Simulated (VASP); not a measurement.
# C (Fmmm) in VASP: a series of runs

C is run at these levels: LDA; tasks: single point.

Program: VASP 6.6.1. These are calculated values, not measurements. Logs are shortened: lines on timing, memory, paths and dates and some standing lists are left out, and cuts for length are marked.

## 1. The cell of the first run

Symmetry: Fmmm, No. 69, orthorhombic system. Conventional cell: a = 2.447 Å, b = 4.236 Å, c = 6.929 Å, α = 90.00°, β = 90.00°, γ = 90.00°. Within 1.9 Å of C (site symmetry m2m) lie 3 C at 1.41 Å.

## 2. Single point, LDA (8.98 Å³/atom)

INCAR

```
SYSTEM = C
  ALGO = Fast
  EDIFF = 1E-7
  ENCUT = 520
  ISIF = 2
  ISMEAR = 0
  LASPH = .TRUE.
  LCHARG = .FALSE.
  LREAL = .FALSE.
  LWAVE = .FALSE.
  NBANDS = 16
  NELM = 100
  PREC = Accurate
  SIGMA = 0.1
```

KPOINTS

```
k-points
0
G
  18 18 6
  0 0 0
```

POSCAR

```
C
1.0
    1.2234454600     -2.1181648089      0.0000000000
    1.2234454600      2.1181648089      0.0000000000
    0.0000000000      0.0000000000      6.9289036052
C
4
Direct
    0.0833080581      0.9166919419      0.7500000000
    0.5833080581      0.4166919419      0.2500000000
    0.9166919419      0.0833080581      0.2500000000
    0.4166919419      0.5833080581      0.7500000000
```

Potentials or basis: VASP PAW LDA potentials, release 64 (C).

Launch:

```sh
> cat potpaw_LDA.64/C/POTCAR > POTCAR
> mpirun -np 1 vasp_std > vasp.out
```

OUTCAR:

```text
SYSTEM = C
   EDIFF = 1E-7
   ENCUT = 520
   ISIF = 2
   ISMEAR = 0
   LASPH = .TRUE.
   LREAL = .FALSE.
   NELM = 100
   PREC = Accurate

 ion  position               nearest neighbor table
   1  0.083  0.917  0.750-   4 1.41   4 1.41   4 1.41
   2  0.583  0.417  0.250-   3 1.41   3 1.41   3 1.41
   3  0.917  0.083  0.250-   2 1.41   2 1.41   2 1.41
   4  0.417  0.583  0.750-   1 1.41   1 1.41   1 1.41

  LATTYP: Found a base centered orthorhombic cell.
 ALAT       =     2.4468909200
 B/A-ratio  =     1.7313111848
 C/A-ratio  =     2.8317174046

  Lattice vectors:

 A1 = (   1.2234454600,  -2.1181648089,   0.0000000000)
 A2 = (   1.2234454600,   2.1181648089,   0.0000000000)
 A3 = (   0.0000000000,   0.0000000000,   6.9289036052)

Analysis of symmetry for initial positions (statically):
=====================================================================
 Subroutine PRICEL returns following result:

  LATTYP: Found a face centered orthorhombic cell.
 ALAT       =     2.4468909200
 B/A-ratio  =     1.7313111848
 C/A-ratio  =     2.8317174046

  Lattice vectors:

 A1 = (   0.0000000000,  -2.1181648089,  -3.4644518026)
 A2 = (   1.2234454600,   0.0000000000,  -3.4644518026)
 A3 = (   1.2234454600,  -2.1181648089,  -0.0000000000)

   2 primitive cells build up your supercell.

 Routine SETGRP: Setting up the symmetry group for a
 base centered orthorhombic supercell.

 Subroutine GETGRP returns: Found  8 space group operations
 (whereof  4 operations were pure point group operations)
 out of a pool of  8 trial point group operations.

The static configuration has the point symmetry C_2h.
 The point group associated with its full space group is D_2h.

Analysis of symmetry for dynamics (positions and initial velocities):
=====================================================================
 Subroutine PRICEL returns following result:

  LATTYP: Found a face centered orthorhombic cell.
 ALAT       =     2.4468909200
 B/A-ratio  =     1.7313111848
 C/A-ratio  =     2.8317174046

  Lattice vectors:

 A1 = (   0.0000000000,  -2.1181648089,  -3.4644518026)
 A2 = (   1.2234454600,   0.0000000000,  -3.4644518026)
 A3 = (   1.2234454600,  -2.1181648089,  -0.0000000000)

   2 primitive cells build up your supercell.

 Routine SETGRP: Setting up the symmetry group for a
 base centered orthorhombic supercell.

 Subroutine GETGRP returns: Found  8 space group operations
 (whereof  4 operations were pure point group operations)
 out of a pool of  8 trial point group operations.

The dynamic configuration has the point symmetry C_2h.
 The point group associated with its full space group is D_2h.

 Subroutine INISYM returns: Found  8 space group operations
 (whereof  4 operations are pure point group operations),
 and found     2 'primitive' translations

----------------------------------------------------------------------------------------

                                     Primitive cell

  volume of cell :      17.9560

  direct lattice vectors                    reciprocal lattice vectors
     0.000000000 -2.118164809 -3.464451803    -0.408681888 -0.236053398 -0.144322978
     1.223445460  0.000000000 -3.464451803     0.408681888  0.236053398 -0.144322978
     1.223445460 -2.118164809 -0.000000000     0.408681888 -0.236053398  0.144322978

  length of vectors
     4.060670936  3.674131882  2.446107306     0.493529344  0.493529344  0.493529344

  position of ions in fractional coordinates (direct lattice)
     0.333308058  0.166691942  0.833308058
     0.666691942  0.833308058  0.166691942

  ion indices of the primitive-cell ions
   primitive index   ion index
                 1           1
                 2           4

----------------------------------------------------------------------------------------

 KPOINTS: k-points

Automatic generation of k-mesh.
 Grid dimensions read from file:
 generate k-points for:   18   18    6

 Generating k-lattice:

  Cartesian coordinates                     Fractional coordinates (reciprocal lattice)
     0.022704549 -0.013114078  0.000000000     0.055555556  0.000000000  0.000000000
     0.022704549  0.013114078  0.000000000     0.000000000  0.055555556  0.000000000
     0.000000000  0.000000000  0.024053830     0.000000000  0.000000000  0.166666667

  Length of vectors
     0.026219756  0.026219756  0.024053830

  Shift w.r.t. Gamma in fractional coordinates (k-lattice)
     0.000000000  0.000000000  0.000000000

 Subroutine IBZKPT returns following result:
 ===========================================

 Found    364 irreducible k-points:

 Following reciprocal coordinates:
            Coordinates               Weight
  0.000000  0.000000  0.000000      1.000000
  0.055556 -0.000000  0.000000      4.000000
  0.111111 -0.000000  0.000000      4.000000
  0.166667  0.000000  0.000000      4.000000
  0.222222  0.000000  0.000000      4.000000
  0.277778  0.000000  0.000000      4.000000
[... 16 lines left out ...]
 -0.277778  0.055556  0.000000      4.000000
 -0.222222  0.055556  0.000000      4.000000
 [... further k-points ...]
   k-points           NKPTS =    364   k-points in BZ     NKDIM =    364   number of bands    NBANDS=     16
   number of dos      NEDOS =    301   number of ions     NIONS =      4
   total plane-waves  NPLWV =  17496
   dimension x,y,z NGX =    18 NGY =   18 NGZ =   54
   dimension x,y,z NGXF=    36 NGYF=   36 NGZF=  108
   ions per type =               4
   NGX,Y,Z   is equivalent  to a cutoff of  12.23, 12.23, 12.96 a.u.
   NGXF,Y,Z  is equivalent  to a cutoff of  24.47, 24.47, 25.91 a.u.
 SYSTEM =  C
   PREC   = accura    normal or accurate (medium, high low for compatibility)
   ISTART =      0    job   : 0-new  1-cont  2-samecut
   ICHARG =      2    charge: 1-file 2-atom 10-const
   ISPIN  =      1    spin polarized calculation?
   LNONCOLLINEAR =      F non collinear calculations
   LSORBIT =      F    spin-orbit coupling
   LASPH  =      T    aspherical Exc in radial PAW
   ENCUT  =  520.0 eV  38.22 Ry    6.18 a.u.   4.55  4.55 12.88*2*pi/ulx,y,z
   NELM   =    100;   NELMIN=  2; NELMDL= -5     # of ELM steps
   EDIFF  = 0.1E-06   stopping-criterion for ELM
   LREAL  =      F    real-space projection
   EDIFFG = 0.1E-05   stopping-criterion for IOM
   NSW    =      0    number of steps for IOM
   IBRION =     -1    ionic relax: 0-MD 1-quasi-New 2-CG
   NFREE  =      0    steps in history (QN), initial steepest desc. (CG)
   ISIF   =      2    stress and relaxation
   ISYM   =      2    0-nonsym 1-usesym 2-fastsym
   POTIM  = 0.5000    time-step for ionic-motion
   TEBEG  =    0.0;   TEEND  =   0.0 temperature during run
   PSTRESS=    0.0 pullay stress
   NELECT =      16.0000    total number of electrons
   NUPDOWN=      -1.0000    fix difference up-down
   EMIN   =  10.00;   EMAX   =-10.00  energy-range for DOS
   EFERMI =   0.00;   METHOD = LEGACY
   ISMEAR =     0;   SIGMA  =   0.10  broadening in eV -4-tet -1-fermi 0-gaus
   EFERMI_NEDOS =   21; number of points for ismear=-14 and -15
   IALGO  =     68    algorithm
   IMIX   =      4    mixing-type and parameters
     AMIX     =   0.40;   BMIX     =  1.00
     AMIX_MAG =   1.60;   BMIX_MAG =  1.00
  volume/ion in A,a.u.               =       8.98        60.59
  Fermi-wavevector in a.u.,A,eV,Ry     =   1.250360  2.362838 21.271363  1.563401
  Thomas-Fermi vector in A             =   2.384358
   LORBIT       =      0    0 simple, 1 ext, 2 COOP (PROOUT), +10 PAW based schemes
   GGA     = CA    functional components
   LHFCALC =     F    Hartree Fock is set to
   AEXX    =    0.0000 exact exchange contribution
   IVDW    =     0    specifies the selected vdW correction
   LEPSILON=     F    determine dielectric tensor
   LRPA    =     F    only Hartree local field effects (RPA)
 non-spin polarized calculation
 RMM-DIIS sequential band-by-band and
 Gauss-broadening in eV      SIGMA  =   0.10
  energy-cutoff  :      520.00
  volume of cell :       35.91
 maximum number of plane-waves:       991
   NGX =  9   NGY =  9   NGZ = 25

 number of electron      15.9999997 magnetization

 Free energy of the ion-electron system (eV)
  ---------------------------------------------------
  ext. energy  EPLUGINS =         0.00000000
  ---------------------------------------------------
  free energy    TOTEN  =       -40.43853595 eV

  energy without entropy =      -40.43818994  energy(sigma->0) =      -40.43836294

 E-fermi :   4.4029     XC(G=0): -10.5891

 val. band max:        4.3053807924   @ k =   0.3333   0.3333   0.3333
 cond. band min:       4.4042379363   @ k =   0.3333   0.3333   0.5000
 fundamental gap:      0.0988571439
 Fermi energy:         4.4029026700

 k-point     1 :       0.0000    0.0000    0.0000
  band No.  band energies     occupation
      1     -15.1775      2.00000
      2     -14.9296      2.00000
      3      -4.2001      2.00000
      4      -2.4608      2.00000
      5       1.3935      2.00000
      6       1.4095      2.00000
[... 8 lines left out ...]
     15      15.9929      0.00000
     16      16.1018      0.00000

 k-point     2 :       0.0556   -0.0000    0.0000
  band No.  band energies     occupation
      1     -15.1034      2.00000
      2     -14.8567      2.00000
      3      -4.1089      2.00000
      4      -2.3748      2.00000
      5       1.1042      2.00000
      6       1.1262      2.00000
[... 8 lines left out ...]
     15      15.7193      0.00000
     16      15.8580      0.00000

 k-point     3 :       0.1111   -0.0000    0.0000
  band No.  band energies     occupation
      1     -14.8814      2.00000
      2     -14.6382      2.00000
      3      -3.8359      2.00000
      4      -2.1182      2.00000
      5       0.2926      2.00000
      6       0.3261      2.00000
[... 8 lines left out ...]
     15      14.9399      0.00000
     16      15.1672      0.00000

 k-point     4 :       0.1667    0.0000    0.0000
  band No.  band energies     occupation
      1     -14.5125      2.00000
      2     -14.2754      2.00000
      3      -3.3839      2.00000
      4      -1.6947      2.00000
      5      -0.8787      2.00000
      6      -0.8291      2.00000
[... 8 lines left out ...]
     15      15.4331      0.00000
     16      15.4334      0.00000

 k-point     5 :       0.2222    0.0000    0.0000
  band No.  band energies     occupation
      1     -13.9988      2.00000
      2     -13.7700      2.00000
      3      -2.7578      2.00000
      4      -2.2553      2.00000
      5      -2.1877      2.00000
      6      -1.1125      2.00000
[... 8 lines left out ...]
     15      17.1029      0.00000
     16      17.1032      0.00000

 k-point     6 :       0.2778    0.0000    0.0000
  band No.  band energies     occupation
      1     -13.3431      2.00000
      2     -13.1247      2.00000
      3      -3.7229      2.00000
      4      -3.6365      2.00000
      5      -1.9666      2.00000
      6      -0.9124      2.00000
[... 8 lines left out ...]
     15      18.9634      0.00000
     16      18.9653      0.00000
[... 267 lines left out ...]
 k-point    21 :      -0.3889    0.0556    0.0000
  band No.  band energies     occupation
      1     -12.0508      2.00000
      2     -11.8528      2.00000
      3      -5.8982      2.00000
      4      -5.7863      2.00000
      5      -1.8270      2.00000
      6      -1.8029      2.00000
[... 8 lines left out ...]
     15      18.6935      0.00000
     16      21.0104      0.00000

 k-point    22 :      -0.3333    0.0556    0.0000
  band No.  band energies     occupation
      1     -12.9093      2.00000
      2     -12.6975      2.00000
      3      -4.4452      2.00000
      4      -4.3528      2.00000
      5      -1.4493      2.00000
      6      -1.4048      2.00000
[... 8 lines left out ...]
     15      18.7339      0.00000
     16      19.3550      0.00000

 k-point    23 :      -0.2778    0.0556    0.0000
  band No.  band energies     occupation
      1     -13.6337      2.00000
      2     -13.4106      2.00000
      3      -2.9845      2.00000
      4      -2.9129      2.00000
      5      -2.3163      2.00000
      6      -0.8704      2.00000
[... 8 lines left out ...]
     15      17.4559      0.00000
     16      17.6452      0.00000

 k-point    24 :      -0.2222    0.0556    0.0000
  band No.  band energies     occupation
      1     -14.2185      2.00000
      2     -13.9860      2.00000
      3      -3.0255      2.00000
      4      -1.5858      2.00000
      5      -1.5362      2.00000
      6      -1.3589      2.00000
[... 8 lines left out ...]
     15      15.9503      0.00000
     16      16.0500      0.00000

 [... further k-points ...]
[... 5 lines left out ...]
  --------------------------------------------------------------------------------------
  -------------------------------------------------------------------------------------
  Total        0.1191920      0.1197217     -0.1842125      0.0000000      0.0000000      0.0000000
  in kB        5.3176367      5.3412702     -8.2184674      0.0000000      0.0000000      0.0000000
  external PRESSURE =       0.8134798 kB  Pullay stress =       0.0000000 kB

 VOLUME and BASIS-vectors are now :
 -----------------------------------------------------------------------------
  energy-cutoff  :      520.00
  volume of cell :       35.91
      direct lattice vectors                 reciprocal lattice vectors
     1.223445460 -2.118164809  0.000000000     0.408681888 -0.236053398  0.000000000
     1.223445460  2.118164809  0.000000000     0.408681888  0.236053398  0.000000000
     0.000000000  0.000000000  6.928903605     0.000000000  0.000000000  0.144322978

 POSITION                                       TOTAL-FORCE (eV/Angst)
 -----------------------------------------------------------------------------------
      1.22345      1.76524      5.19668         0.000000     -0.000107     -0.000000
      1.22345     -0.35292      1.73223         0.000000     -0.000107     -0.000000
      1.22345     -1.76524      1.73223         0.000000      0.000107      0.000000
      1.22345      0.35292      5.19668         0.000000      0.000107      0.000000
 -----------------------------------------------------------------------------------
    total drift:                                0.000000     -0.000000      0.000000

  FREE ENERGIE OF THE ION-ELECTRON SYSTEM (eV)
  ---------------------------------------------------
  free  energy   TOTEN  =       -40.4385359461 eV

  energy  without entropy=      -40.4381899387  energy(sigma->0) =      -40.43836294
```

It took 4.9 min on 1 thread of Oxide Virtual Turin-like, shared host; peak memory 0.21 GiB.

What came out:

- Free energy: -40.4385 eV
- Pressure: 0.1 GPa
- Band gap on the k mesh: zero (filled and empty bands touch)

Stress tensor (GPa, compression positive):
```
 0.53  0.00  0.00
 0.00  0.53  0.00
 0.00  0.00 -0.82
```

Levels at points of the mesh, in eV from the Fermi level:
```tsv
k point	band 5	band 6	band 7	band 8	band 9	band 10	band 11	band 12
(0.00, 0.00, 0.00)	-3.01	-2.99	-2.99	-2.98	3.53	8.41	8.44	8.46
(0.50, 0.00, 0.00)	-6.43	-6.43	-2.47	-2.47	1.79	1.79	7.72	7.72
(0.50, 0.50, 0.00)	-6.46	-6.42	-2.97	-1.74	0.96	2.39	7.54	7.87
(0.00, 0.00, 0.50)	-3.00	-3.00	-2.99	-2.99	5.95	5.95	8.45	8.45
(0.50, 0.00, 0.50)	-6.43	-6.43	-2.40	-2.40	1.60	1.60	7.71	7.71
(0.50, 0.50, 0.50)	-6.44	-6.44	-2.40	-2.40	1.61	1.61	7.70	7.70
```

## 3. Single point, LDA (9.24 Å³/atom)

This run uses another cell than the first one, of 9.24 Å³/atom.

INCAR

```
SYSTEM = C
PREC = Accurate ; ENCUT = 520
EDIFF = 1E-6 ; ISMEAR = 0
SIGMA = 0.1 ; LREAL = .False.
LASPH = .True. ; NELM = 60
ALGO = Fast ; ISIF = 2
LWAVE = .False. ; LCHARG = .False.
GGA = CA ; NBANDS = 16
```

KPOINTS

```
Automatic mesh
0
Gamma
  18 18 6
  0 0 0
```

POSCAR

```
C
1.0
    1.2238349558     -2.1190612314      0.0000000000
    1.2238349558      2.1190612314      0.0000000000
    0.0000000000      0.0000000000      7.1254313874
C
4
Direct
    0.0833138612      0.9166861388      0.7500000000
    0.5833138612      0.4166861388      0.2500000000
    0.9166861388      0.0833138612      0.2500000000
    0.4166861388      0.5833138612      0.7500000000
```

Potentials or basis: VASP PAW LDA potentials, release 64 (C).

Launch:

```sh
> cat potpaw_LDA.64/C/POTCAR > POTCAR
> mpirun -np 1 vasp_std > vasp.out
```

Wall time 4.8 min (1 thread of Oxide Virtual Turin-like, shared host); peak memory 0.21 GiB.

The run converged. Its results:

```yaml
Free_energy: -40.4329 eV
Pressure: -0.3 GPa
Band_gap_on_the_k_mesh: zero (filled and empty bands touch)
```

Stress tensor (GPa, compression positive):
```
 0.11  0.00  0.00
 0.00  0.11  0.00
 0.00  0.00 -1.24
```

Levels at points of the mesh, in eV from the Fermi level:
```tsv
k point	band 4	band 5	band 6	band 7	band 8	band 9	band 10	band 11	band 12	band 13
(0.00, 0.00, 0.00)	-6.99	-3.01	-3.00	-3.00	-2.99	3.34	8.40	8.43	8.45	8.47
(0.50, 0.00, 0.00)	-13.26	-6.44	-6.44	-2.45	-2.45	1.75	1.75	7.70	7.70	10.69
(0.50, 0.50, 0.00)	-13.21	-6.46	-6.43	-2.89	-1.85	1.04	2.29	7.56	7.82	10.64
(0.00, 0.00, 0.50)	-7.81	-3.00	-3.00	-3.00	-3.00	5.56	5.56	8.44	8.44	8.44
(0.50, 0.00, 0.50)	-13.27	-6.44	-6.44	-2.40	-2.40	1.60	1.60	7.70	7.70	11.88
(0.50, 0.50, 0.50)	-13.27	-6.45	-6.45	-2.40	-2.40	1.61	1.61	7.69	7.69	11.93
```

The gap in the log of VASP goes by the Fermi energy; the results here count the filled bands.